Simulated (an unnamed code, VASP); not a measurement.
One calculation of Cu2As3, two programs

```
As Cu
1.0
     4.05733    0.00000    0.00000
    -2.02867    3.51375    0.00000
     0.00000    0.00000    6.09021
As Cu
3 2
Direct
  0.66976 0.32397 0.65244
  0.33044 0.66734 0.35410
  0.99234 0.98738 0.00106
  0.66888 0.33755 0.21512
  0.32518 0.66721 0.77942
```

Change from the starting cell: atoms moved at random, drawn with an rms of 0.05 Å.

Alike in both runs: task single point; functional PBE; k mesh 8 × 8 × 5; occupations fermi-dirac, width 0.05 eV; no spin polarisation.

```csv
,VASP,unnamed code
version,VASP 6.6.1,unnamed code
potentials or method,"VASP PAW PBE potentials, release 64 (As, Cu)",unnamed-code PAW
plane-wave cutoff (eV),520,420
valence electrons in the cell,37,83
```

```csv
,VASP,unnamed code,unnamed code less VASP
gap on the k mesh at the Fermi level (eV),none,none,-
pressure (GPa),1.1,1.0,-0.04
"traceless stress, the component that is largest in VASP (GPa)",0.60,0.59,-0.018
rms of the force components (eV/Å),0.127,0.122,-0.0042
```

Atom by atom the forces differ by 0.010 eV/Å (rms over components). A gap of «none» marks a metal or a gap that the smearing closes. VASP's potentials hold 37 valence electrons a cell and the unnamed code's 83, so a difference there can come from the potentials and not from the codes.

Run times:

- unnamed code: 21 s of wall time on 2 threads of an AMD EPYC 7R43 (Zen 3), started by `dft run input.yaml --threads 2 --pin off --max-ram 5120MiB --backend cpu --events-out ev --progress --plain --runs-dir out`.

Each run was timed once on a host shared with other jobs, which can slow it. A time includes anything else that the run computed. The unnamed code was a development build. These times show the scale of the cost.
